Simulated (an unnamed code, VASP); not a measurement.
## HfTeSe5 in VASP and in the unnamed code

```
CELL_PARAMETERS angstrom
4.65764 0.00000 0.00000
0.00000 4.65764 0.00000
0.00000 0.00000 7.68737
ATOMIC_POSITIONS crystal
Hf 0.00000 0.00000 0.00000
Te 0.50000 0.50000 0.50000
Se 0.50000 0.50000 0.00000
Se 0.00000 0.50000 0.23609
Se 0.00000 0.50000 0.76391
Se 0.50000 0.00000 0.76391
Se 0.50000 0.00000 0.23609
```

Change from the starting cell: species swapped into the MgPPt5 type (P4/mmm, No. 123).

Alike in both runs: functional PBE; k mesh 3 × 3 × 2; occupations gaussian, width 0.15 eV; no spin polarisation.

The unnamed code relaxed the structure, and its values are those at the end. VASP's run is a single point on that final structure, the one shown.

|  | VASP | unnamed code |
| --- | --- | --- |
| version | VASP 6.6.1 | unnamed code |
| potentials or method | VASP PAW PBE potentials, release 64 (Hf_pv, Te, Se) | scalar-relativistic, plane waves, PAW |
| plane-wave cutoff (eV) | 500 | 420 |
| valence electrons in the cell | 46 | 122 |

```tsv
	VASP	unnamed code	unnamed code less VASP
gap on the k mesh at the Fermi level (eV)	none	none	-
pressure (GPa)	-0.4	-0.2	+0.19
rms of the force components (eV/Å)	0.014	0.024	+0.0091
```

A gap of «none» marks a metal or a gap that the smearing closes. VASP's potentials hold 46 valence electrons a cell and the unnamed code's 122, so a difference there can come from the potentials and not from the codes.

The k mesh is coarse, so the values compare programs but aren't converged. Spin-orbit coupling is off throughout.

Time and hardware:

|  | VASP | unnamed code |
| --- | --- | --- |
| wall time | not given | 39 s |
| run on | 1 core | 1 thread |
| processor | Intel Xeon Platinum 8259CL (Skylake/Cascade Lake) | Intel Xeon Platinum 8259CL (Skylake/Cascade Lake) |
| launch command | `mpirun -np 1 vasp_std > vasp.out` | `dft run input.yaml --threads 1 --pin off --max-ram 2560MiB --backend cpu --events-out ev --progress --plain --runs-dir out` |

Each run was timed once on a shared host, so it is rough. The unnamed code's time covers its whole relaxation, of 6 steps. The unnamed code was a development build. These times show the scale of the cost.
